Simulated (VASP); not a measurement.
# Y3AlN4 (Pmmm) in VASP: relaxation of cell and atoms with PBE

Aim: the relaxation of cell and atoms of Y3AlN4 with PBE.

Everything below comes from runs of VASP 6.6.1. Logs are shortened: lines on timing, memory, paths and dates and some standing lists are left out, and cuts for length are marked.

## Step 1: The cell of the first run

The structure is orthorhombic, space group Pmmm (No. 47). The conventional cell has a = 3.564 Å, b = 5.040 Å, c = 7.127 Å, α = 90.00°, β = 90.00°, γ = 90.00°. Y (site symmetry mm2) has 6 N at 2.52 Å within 3.3 Å. Y (site symmetry mmm) has 6 N at 2.52 Å within 3.3 Å. Al (site symmetry mmm) has 6 N at 2.52 Å within 3.3 Å. N (site symmetry mmm) has 6 Y at 2.52 Å within 3.3 Å. N (site symmetry mm2) has 4 Y at 2.52 Å and 2 Al at 2.52 Å within 3.3 Å. Within 3.3 Å of N (site symmetry mmm) lie 2 Al at 2.52 Å and 4 Y at 2.52 Å.

## Step 2: Relaxation of cell and atoms, PBE

Input file INCAR:

```
SYSTEM = Y3AlN4
  PREC = Accurate
  ENCUT = 600
  EDIFF = 1E-6
  ISMEAR = 0
  SIGMA = 0.1
  LREAL = .False.
  LASPH = .True.
  NELM = 100
  ALGO = Normal
  ISIF = 3
  LWAVE = .False.
  LCHARG = .False.
  GGA = PE
  IBRION = 2
  NSW = 90
  EDIFFG = -0.04
```

Input file KPOINTS:

```
regular mesh
0
Gamma
  6 4 4
  0 0 0
```

Input file POSCAR:

```
Y3AlN4
1.0
    3.5636893500      0.0000000000      0.0000000000
    0.0000000000      5.0398178000      0.0000000000
    0.0000000000      0.0000000000      7.1273786900
Y Al N
3 1 4
Direct
    0.5000000000      0.5000000000      0.2500000000
    0.0000000000      0.0000000000      0.5000000000
    0.5000000000      0.5000000000      0.7500000000
    0.0000000000      0.0000000000      0.0000000000
    0.0000000000      0.5000000000      0.5000000000
    0.5000000000      0.0000000000      0.7500000000
    0.0000000000      0.5000000000      0.0000000000
    0.5000000000      0.0000000000      0.2500000000
```

Potentials or basis: VASP PAW PBE potentials, release 64 (Y_sv, Al, N).

Run with:

```console
cat potpaw_PBE.64/Y_sv/POTCAR potpaw_PBE.64/Al/POTCAR potpaw_PBE.64/N/POTCAR > POTCAR
mpirun -np 1 vasp_std > vasp.out
```

OUTCAR:

```text
SYSTEM = Y3AlN4
   PREC = Accurate
   ENCUT = 600
   EDIFF = 1E-6
   ISMEAR = 0
   LREAL = .False.
   LASPH = .True.
   NELM = 100
   ISIF = 3
   GGA = PE
   IBRION = 2
   NSW = 90
   EDIFFG = -0.04

 ion  position               nearest neighbor table
   1  0.500  0.500  0.250-   8 2.52   8 2.52   5 2.52   7 2.52   5 2.52   7 2.52   4 3.56   4 3.56
                             2 3.56   4 3.56   2 3.56   2 3.56   2 3.56   4 3.56   3 3.56   3 3.56
   2  0.000  0.000  0.500-   5 2.52   5 2.52   8 2.52   6 2.52   6 2.52   8 2.52   3 3.56   3 3.56
                             1 3.56   3 3.56   1 3.56   1 3.56   1 3.56   3 3.56   4 3.56   4 3.56
   3  0.500  0.500  0.750-   6 2.52   6 2.52   7 2.52   5 2.52   5 2.52   7 2.52   4 3.56   4 3.56
                             2 3.56   4 3.56   2 3.56   2 3.56   2 3.56   4 3.56   1 3.56   1 3.56
   4  0.000  0.000  0.000-   7 2.52   7 2.52   8 2.52   6 2.52   6 2.52   8 2.52   3 3.56   3 3.56
                             1 3.56   3 3.56   1 3.56   1 3.56   1 3.56   3 3.56   2 3.56   2 3.56
   5  0.000  0.500  0.500-   2 2.52   2 2.52   3 2.52   1 2.52   1 2.52   3 2.52
   6  0.500  0.000  0.750-   3 2.52   3 2.52   4 2.52   2 2.52   2 2.52   4 2.52
   7  0.000  0.500  0.000-   4 2.52   4 2.52   1 2.52   3 2.52   1 2.52   3 2.52
   8  0.500  0.000  0.250-   1 2.52   1 2.52   4 2.52   2 2.52   2 2.52   4 2.52

  LATTYP: Found a simple orthorhombic cell.
 ALAT       =     3.5636893500
 B/A-ratio  =     1.4142135593
 C/A-ratio  =     1.9999999972

  Lattice vectors:

 A1 = (   3.5636893500,   0.0000000000,   0.0000000000)
 A2 = (   0.0000000000,   5.0398178000,   0.0000000000)
 A3 = (   0.0000000000,   0.0000000000,   7.1273786900)

Analysis of symmetry for initial positions (statically):
=====================================================================
 Subroutine PRICEL returns:
 Original cell was already a primitive cell.

 Routine SETGRP: Setting up the symmetry group for a
 simple orthorhombic supercell.

 Subroutine GETGRP returns: Found  8 space group operations
 (whereof  8 operations were pure point group operations)
 out of a pool of  8 trial point group operations.

The static configuration has the point symmetry D_2h.

Analysis of symmetry for dynamics (positions and initial velocities):
=====================================================================
 Subroutine PRICEL returns:
 Original cell was already a primitive cell.

 Routine SETGRP: Setting up the symmetry group for a
 simple orthorhombic supercell.

 Subroutine GETGRP returns: Found  8 space group operations
 (whereof  8 operations were pure point group operations)
 out of a pool of  8 trial point group operations.

The dynamic configuration has the point symmetry D_2h.

 Subroutine INISYM returns: Found  8 space group operations
 (whereof  8 operations are pure point group operations),
 and found     1 'primitive' translations

----------------------------------------------------------------------------------------

                                     Primitive cell

  volume of cell :     128.0102

  direct lattice vectors                    reciprocal lattice vectors
     3.563689350  0.000000000  0.000000000     0.280608073  0.000000000  0.000000000
     0.000000000  5.039817800  0.000000000     0.000000000  0.198419871  0.000000000
     0.000000000  0.000000000  7.127378690     0.000000000  0.000000000  0.140304037

  length of vectors
     3.563689350  5.039817800  7.127378690     0.280608073  0.198419871  0.140304037

  position of ions in fractional coordinates (direct lattice)
     0.500000000  0.500000000  0.250000000
     0.000000000  0.000000000  0.500000000
     0.500000000  0.500000000  0.750000000
     0.000000000  0.000000000  0.000000000
     0.000000000  0.500000000  0.500000000
     0.500000000  0.000000000  0.750000000
     0.000000000  0.500000000  0.000000000
     0.500000000  0.000000000  0.250000000

  ion indices of the primitive-cell ions
   primitive index   ion index
                 1           1
                 2           2
                 3           3
                 4           4
                 5           5
                 6           6
                 7           7
                 8           8

----------------------------------------------------------------------------------------

 KPOINTS: regular mesh

Automatic generation of k-mesh.
 Grid dimensions read from file:
 generate k-points for:    6    4    4

 Generating k-lattice:

  Cartesian coordinates                     Fractional coordinates (reciprocal lattice)
     0.046768012  0.000000000  0.000000000     0.166666667  0.000000000  0.000000000
     0.000000000  0.049604968  0.000000000     0.000000000  0.250000000  0.000000000
     0.000000000  0.000000000  0.035076009     0.000000000  0.000000000  0.250000000

  Length of vectors
     0.046768012  0.049604968  0.035076009

  Shift w.r.t. Gamma in fractional coordinates (k-lattice)
     0.000000000  0.000000000  0.000000000

 Subroutine IBZKPT returns following result:
 ===========================================

 Found     36 irreducible k-points:

 Following reciprocal coordinates:
            Coordinates               Weight
  0.000000  0.000000  0.000000      1.000000
  0.166667  0.000000  0.000000      2.000000
  0.333333  0.000000  0.000000      2.000000
  0.500000  0.000000  0.000000      1.000000
  0.000000  0.250000  0.000000      2.000000
  0.166667  0.250000  0.000000      4.000000
[... 16 lines left out ...]
  0.333333  0.500000  0.250000      4.000000
  0.500000  0.500000  0.250000      2.000000
 [... further k-points ...]
   k-points           NKPTS =     36   k-points in BZ     NKDIM =     36   number of bands    NBANDS=     33
   number of dos      NEDOS =    301   number of ions     NIONS =      8
   total plane-waves  NPLWV =  67200
   dimension x,y,z NGX =    28 NGY =   40 NGZ =   60
   dimension x,y,z NGXF=    56 NGYF=   80 NGZF=  120
   ions per type =               3   1   4
   NGX,Y,Z   is equivalent  to a cutoff of  13.06, 13.19, 13.99 a.u.
   NGXF,Y,Z  is equivalent  to a cutoff of  26.12, 26.39, 27.99 a.u.
 SYSTEM =  Y3AlN4
   PREC   = accura    normal or accurate (medium, high low for compatibility)
   ISTART =      0    job   : 0-new  1-cont  2-samecut
   ICHARG =      2    charge: 1-file 2-atom 10-const
   ISPIN  =      1    spin polarized calculation?
   LNONCOLLINEAR =      F non collinear calculations
   LSORBIT =      F    spin-orbit coupling
   LASPH  =      T    aspherical Exc in radial PAW
   ENCUT  =  600.0 eV  44.10 Ry    6.64 a.u.   7.12 10.07 14.24*2*pi/ulx,y,z
   NELM   =    100;   NELMIN=  2; NELMDL= -5     # of ELM steps
   EDIFF  = 0.1E-05   stopping-criterion for ELM
   LREAL  =      F    real-space projection
   EDIFFG = -.4E-01   stopping-criterion for IOM
   NSW    =     90    number of steps for IOM
   IBRION =      2    ionic relax: 0-MD 1-quasi-New 2-CG
   NFREE  =      1    steps in history (QN), initial steepest desc. (CG)
   ISIF   =      3    stress and relaxation
   ISYM   =      2    0-nonsym 1-usesym 2-fastsym
   POTIM  = 0.5000    time-step for ionic-motion
   TEBEG  =    0.0;   TEEND  =   0.0 temperature during run
   PSTRESS=    0.0 pullay stress
   NELECT =      56.0000    total number of electrons
   NUPDOWN=      -1.0000    fix difference up-down
   EMIN   =  10.00;   EMAX   =-10.00  energy-range for DOS
   EFERMI =   0.00;   METHOD = LEGACY
   ISMEAR =     0;   SIGMA  =   0.10  broadening in eV -4-tet -1-fermi 0-gaus
   EFERMI_NEDOS =   21; number of points for ismear=-14 and -15
   IALGO  =     38    algorithm
   IMIX   =      4    mixing-type and parameters
     AMIX     =   0.40;   BMIX     =  1.00
     AMIX_MAG =   1.60;   BMIX_MAG =  1.00
  volume/ion in A,a.u.               =      16.00       107.98
  Fermi-wavevector in a.u.,A,eV,Ry     =   1.242766  2.348487 21.013751  1.544467
  Thomas-Fermi vector in A             =   2.377106
   LORBIT       =      0    0 simple, 1 ext, 2 COOP (PROOUT), +10 PAW based schemes
   GGA     = PE    functional components
   LHFCALC =     F    Hartree Fock is set to
   AEXX    =    0.0000 exact exchange contribution
   IVDW    =     0    specifies the selected vdW correction
   LEPSILON=     F    determine dielectric tensor
   LRPA    =     F    only Hartree local field effects (RPA)
 conjugate gradient relaxation of ions
 non-spin polarized calculation
 Gauss-broadening in eV      SIGMA  =   0.10
  energy-cutoff  :      600.00
  volume of cell :      128.01
 maximum number of plane-waves:      4310
   NGX = 15   NGY = 21   NGZ = 29

--------------------------------------- Ionic step        1  -------------------------------------------

 number of electron      56.0000006 magnetization

 Free energy of the ion-electron system (eV)
  ---------------------------------------------------
  ext. energy  EPLUGINS =         0.00000000
  ---------------------------------------------------
  free energy    TOTEN  =       -65.76174437 eV

  energy without entropy =      -65.76174339  energy(sigma->0) =      -65.76174388

------------------------ aborting loop because EDIFF is reached ----------------------------------------

  FORCE on cell =-STRESS in cart. coord.  units (eV):
  Direction    XX          YY          ZZ          XY          YZ          ZX
  --------------------------------------------------------------------------------------
  -------------------------------------------------------------------------------------
  Total      -14.7433674    -14.6849931    -16.7421311      0.0000000      0.0000000      0.0000000
  in kB     -184.5282068   -183.7975932   -209.5447627      0.0000000      0.0000000      0.0000000
  external PRESSURE =    -192.6235209 kB  Pullay stress =       0.0000000 kB
[... 107 lines left out ...]
  FREE ENERGIE OF THE ION-ELECTRON SYSTEM (eV)
  ---------------------------------------------------
  free  energy   TOTEN  =       -67.2171499587 eV

  energy  without entropy=      -67.2171498987  energy(sigma->0) =      -67.21714993

[... ionic steps 4 to 8 ...]

--------------------------------------- Ionic step        9  -------------------------------------------

 number of electron      55.9999996 magnetization

------------------------ aborting loop because EDIFF is reached ----------------------------------------

  FORCE on cell =-STRESS in cart. coord.  units (eV):
  Direction    XX          YY          ZZ          XY          YZ          ZX
  --------------------------------------------------------------------------------------
  -------------------------------------------------------------------------------------
  Total        0.6010632      0.4258007      0.2433907      0.0000000      0.0000000      0.0000000
  in kB        9.0132335      6.3850863      3.6497607      0.0000000      0.0000000      0.0000000
  external PRESSURE =       6.3493602 kB  Pullay stress =       0.0000000 kB
[... 69 lines left out ...]
  energy  without entropy=      -67.4520593325  energy(sigma->0) =      -67.45207027

--------------------------------------- Ionic step       11  -------------------------------------------

 number of electron      55.9999996 magnetization

 Free energy of the ion-electron system (eV)
  ---------------------------------------------------
  ext. energy  EPLUGINS =         0.00000000
  ---------------------------------------------------
  free energy    TOTEN  =       -67.45237632 eV

  energy without entropy =      -67.45235821  energy(sigma->0) =      -67.45236726

 E-fermi :   5.1936     XC(G=0): -11.3010

 val. band max:        4.9806388009   @ k =   0.0000   0.0000   0.0000
 cond. band min:       5.3999197390   @ k =   0.5000   0.0000   0.0000
 fundamental gap:      0.4192809381
 Fermi energy:         5.1936049902

 k-point     1 :       0.0000    0.0000    0.0000
  band No.  band energies     occupation
      1     -36.3134      2.00000
      2     -35.5059      2.00000
      3     -35.4416      2.00000
      4     -16.5514      2.00000
      5     -16.5410      2.00000
      6     -16.3162      2.00000
[... 853 lines left out ...]
     32       9.1770      0.00000
     33       9.8949      0.00000

 [... further k-points ...]

------------------------ aborting loop because EDIFF is reached ----------------------------------------

  FORCE on cell =-STRESS in cart. coord.  units (eV):
  Direction    XX          YY          ZZ          XY          YZ          ZX
  --------------------------------------------------------------------------------------
  -------------------------------------------------------------------------------------
  Total        0.0320187     -0.0199327     -0.1049359      0.0000000      0.0000000      0.0000000
  in kB        0.4781937     -0.2976919     -1.5672004      0.0000000      0.0000000      0.0000000
  external PRESSURE =      -0.4622329 kB  Pullay stress =       0.0000000 kB
[... 23 lines left out ...]
  FREE ENERGIE OF THE ION-ELECTRON SYSTEM (eV)
  ---------------------------------------------------
  free  energy   TOTEN  =       -67.4523763175 eV

  energy  without entropy=      -67.4523582061  energy(sigma->0) =      -67.45236726

 reached required accuracy - stopping structural energy minimisation
```

Wall time 15 min (1 thread of Intel Xeon 6975P-C (Granite Rapids), shared host); peak memory 0.4 GiB.

Results:

* Free energy: -67.4524 eV
* Relaxed volume: 13.41 Å³/atom
* Relaxed cell: a = 3.335 Å, b = 4.822 Å, c = 6.670 Å, α = 90.00°, β = 90.00°, γ = 90.00°
* Space group after relaxing (to 0.1 Å): Pmmm (No. 47)
* Energy gained by relaxing: 211.3 meV/atom
* Ionic steps: 11
* Pressure after relaxing: 0.0 GPa
* Largest force after relaxing: 0.022 eV/Å
* Band gap on the k mesh: 0.42 eV (least direct gap 0.48 eV)

Forces in eV/Å, atoms in the order of the input:
```
Y    0.000  0.000 -0.003
Y    0.000  0.000  0.000
Y    0.000  0.000  0.003
Al   0.000  0.000  0.000
N    0.000  0.000  0.000
N    0.000  0.000 -0.022
N    0.000  0.000  0.000
N    0.000  0.000  0.022
```

Step by step:
| step | energy change (eV) | largest force (eV/Å) | pressure (GPa) | volume (Å³) |
| --- | --- | --- | --- | --- |
| 1 | 0.0000 | 0.8764 | -19.26 | 128.01 |
| 2 | -0.5748 | 2.0057 | 26.43 | 95.57 |
| 3 | -1.4554 | 1.3137 | 0.16 | 108.02 |
| 4 | -1.4558 | 1.3319 | 0.78 | 107.65 |
| 5 | -1.6064 | 0.8552 | 0.85 | 107.11 |
| 6 | -1.6588 | 0.6398 | 1.41 | 106.50 |
| 7 | -1.6766 | 0.2979 | -1.73 | 108.27 |
| 8 | -1.6876 | 0.0876 | -0.58 | 107.60 |
| 9 | -1.6897 | 0.0339 | 0.63 | 106.84 |
| 10 | -1.6903 | 0.0501 | 0.19 | 107.09 |
| 11 | -1.6906 | 0.0215 | -0.05 | 107.28 |

Final structure:
```xyz
8
Lattice="3.3355 0.0000 0.0000 0.0000 4.8217 0.0000 0.0000 0.0000 6.6704" Properties=species:S:1:pos:R:3 pbc="T T T"
Y     1.6677    2.4109    1.6029
Y     3.3355    4.8217    3.3352
Y     1.6677    2.4109    5.0674
Al    3.3355    4.8217    6.6704
N     3.3355    2.4109    3.3352
N     1.6677    0.0000    5.1677
N     3.3355    2.4109    6.6704
N     1.6677    4.8217    1.5026
```

Caveat: the volume moved by over 15 % at a fixed basis, so the end points are rough; semilocal functionals underestimate gaps, and a narrow one can read as zero. A k mesh can miss the band edges.
